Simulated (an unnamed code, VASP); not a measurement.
ZnCd2Se2 in VASP and in the unnamed code

INCAR

```
SYSTEM = ZnCd2Se2
PREC = Accurate
ENCUT = 400
EDIFF = 1E-6
ISMEAR = 0
SIGMA = 0.05
LREAL = .FALSE.
LASPH = .TRUE.
NELM = 120
ALGO = Normal
ISIF = 2
LWAVE = .FALSE.
LCHARG = .TRUE.
LDIPOL = .TRUE.
IDIPOL = 3
DIPOL = 0.5 0.5 0.504
GGA = PE
LELF = .TRUE.
LVHAR = .TRUE.
LVACPOTAV = .TRUE.
NBANDS = 32
GGA_COMPAT = .FALSE.
NELMDL = -8
```

The input KPOINTS:

```
Automatic mesh
0
G
  14 14 1
  0 0 0
```

The input POSCAR:

```
ZnCd2Se2
1.0
    4.1504522600      0.0000000000      0.0000000000
    0.0000000000      4.1504522600      0.0000000000
    0.0000000000      0.0000000000     23.9619721003
Cd Se Zn
2 2 1
Direct
    0.0000000000      0.0000000000      0.3755951289
    0.0000000000      0.0000000000      0.6357492263
    0.5000000000      0.0000000000      0.4437497395
    0.0000000000      0.5000000000      0.5611775000
    0.5000000000      0.5000000000      0.5040482426
```

Input for the unnamed code:

```yaml
crystal:
  lattice:
    - [4.15045226, 0.0, 0.0]
    - [0.0, 4.15045226, 0.0]
    - [0.0, 0.0, 23.9619721003]
  atoms:
    - { symbol: Cd, position: [0.0, 0.0, 0.3755951289] }
    - { symbol: Se, position: [0.5, 0.0, 0.4437497395] }
    - { symbol: Zn, position: [0.5, 0.5, 0.5040482426] }
    - { symbol: Se, position: [0.0, 0.5, 0.5611775] }
    - { symbol: Cd, position: [0.0, 0.0, 0.6357492263] }
basis:
  ecutwfc: 420
  fft_grid_basis: typed
kpoints:
  mp_grid: { grid: [14, 14, 1] }
hamiltonian:
  xc: pbe
scf:
  occupations: { method: gaussian, width: 0.05 }
output:
  forces: true
  eigenvalues: true
  band_densities:
    - { e_range: [-2.0, -1.0] }
    - { e_range: [-1.0, -0.5] }
    - { e_range: [-0.5, -0.25] }
    - { e_range: [-0.25, 0.0] }
    - { e_range: [0.0, 0.25] }
    - { e_range: [0.25, 0.5] }
    - { e_range: [0.5, 1.0] }
    - { e_range: [1.0, 1.5] }
  band_residual_tolerance: 1.0e-05
  write_potential: true
  elf: true
  write_density: true
  volumetric_format: npy
efield:
  axis: 3
  dipole_correction: true
  ramp_width: 0.04
checkpoint:
  read: start.run
  write: ck
  compress: false
  write_wavefunctions: false
  write_every: 100000
```

Alike in both runs: task single point; functional PBE; k mesh 14 × 14 × 1; occupations gaussian, width 0.05 eV; no spin polarisation.

```csv
,VASP,unnamed code
version,VASP 6.6.1,unnamed code
potentials or method,"VASP PAW PBE potentials, release 64 (Cd, Se, Zn), cutoff 400 eV","scalar-relativistic, plane waves, PAW"
valence electrons in the cell,48,84
```

The unnamed code gave:

- gap on the k mesh at the Fermi level (eV): none
- rms of the force components (eV/Å): 0.109
- work function, face that differs most (eV): 4.32

Task: Which values does VASP return?

Result: gap on the k mesh at the Fermi level (eV): none; rms of the force components (eV/Å): 0.120; work function, face that differs most (eV): 4.32.

A gap of «none» marks a metal or a gap that the smearing closes. With one functional, cell and mesh, what is left measures potentials, basis and numerics. VASP's potentials hold 48 valence electrons a cell and the unnamed code's 84, so a difference there can come from the potentials and not from the codes. The unnamed code's warnings: published levels not confirmed, xc potential rough in thin density.

Time and hardware:

|  | VASP | unnamed code |
| --- | --- | --- |
| wall time | not given | 206 s |
| run on | 1 core | 1 thread |
| processor | Intel Xeon 8259CL | Arm Neoverse V1 |
| launch command | `mpirun -np 1 vasp_std > vasp.out` | `dft run input.yaml --threads 1 --pin off --max-ram 2211MiB --backend cpu --events-out ev --progress --plain --runs-dir out` |

Each time is that of a single run on a shared host, so it is rough. A time includes anything else that the run computed. The unnamed code was a development build. These times show the scale of the cost.
